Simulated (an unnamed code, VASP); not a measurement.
# Two plane-wave programs on Al2Cu

Contents of INCAR:

```
SYSTEM = Al2Cu
ALGO = Fast
EDIFF = 1E-6
ENCUT = 520
GGA = PS
ISIF = 2
ISMEAR = 0
LASPH = .TRUE.
LCHARG = .FALSE.
LREAL = .FALSE.
LWAVE = .FALSE.
NBANDS = 16
NELM = 80
PREC = Accurate
SIGMA = 0.15
```

File KPOINTS:

```
k-points
0
G
  16 16 16
  0 0 0
```

POSCAR

```
Al2Cu
1.0
   -2.0246315513      2.0246315513      2.8630136555
    2.0246315513     -2.0246315513      2.8630136555
    2.0246315513      2.0246315513     -2.8630136555
Al Cu
2 1
Direct
    0.7500000000      0.2500000000      0.5000000000
    0.2500000000      0.7500000000      0.5000000000
    0.5302469897      0.5100823299      0.0201646598
```

Input for the unnamed code:

```yaml
crystal:
  lattice:
    - [-2.0246315513, 2.0246315513, 2.8630136555]
    - [2.0246315513, -2.0246315513, 2.8630136555]
    - [2.0246315513, 2.0246315513, -2.8630136555]
  atoms:
    - { symbol: Al, position: [0.75, 0.25, 0.5] }
    - { symbol: Al, position: [0.25, 0.75, 0.5] }
    - { symbol: Cu, position: [0.5302469897, 0.5100823299, 0.0201646598] }
basis:
  ecutwfc: 420
kpoints:
  mp_grid: { grid: [16, 16, 16] }
hamiltonian:
  xc: pbesol
scf:
  occupations: { method: gaussian, width: 0.15 }
output:
  forces: true
  stress: true
  eigenvalues: true
```

Change from the starting cell: all Cu atoms moved -0.100 Å, as atom 3 towards its neighbour atom 1 (Al) at 2.480 Å.

Alike in both runs: task single point; functional PBEsol; k mesh 16 × 16 × 16; occupations gaussian, width 0.15 eV; no spin polarisation.

|  | VASP | unnamed code |
| --- | --- | --- |
| version | VASP 6.6.1 | unnamed code |
| potentials or method | VASP PAW PBE potentials, release 64 (Al, Cu) | scalar-relativistic, plane waves, PAW |
| plane-wave cutoff (eV) | 520 | 420 |
| valence electrons in the cell | 17 | 25 |

|  | VASP | unnamed code | unnamed code less VASP |
| --- | --- | --- | --- |
| gap on the k mesh at the Fermi level (eV) | none | none | - |
| pressure (GPa) | 0.6 | 0.4 | -0.17 |
| traceless stress, the component that is largest in VASP (GPa) | 0.38 | 0.38 | 0.000 |
| rms of the force components (eV/Å) | 0.317 | 0.317 | +0.0001 |

VASP's potentials were made for PBE, not for PBEsol. Atom by atom the forces differ by 0.000 eV/Å (rms over components). A gap of «none» marks a metal or a gap that the smearing closes. VASP's potentials hold 17 valence electrons a cell and the unnamed code's 25, so a difference there can come from the potentials and not from the codes.

Cost of the runs:

|  | unnamed code | VASP |
| --- | --- | --- |
| wall time | 21 s | not given |
| run on | 1 thread | 1 core |
| processor | AMD EPYC 9R45 (Zen 5) | virtual AMD Turin |
| launch command | `dft run input.yaml --threads 1 --pin off --max-ram 2560MiB --backend cpu --events-out ev --progress --plain --runs-dir out` | `mpirun -np 1 vasp_std > vasp.out` |

Each run was timed once on a host shared with other jobs, which can slow it. A time includes anything else that the run computed. The unnamed code was a development build. These times show the scale of the cost.
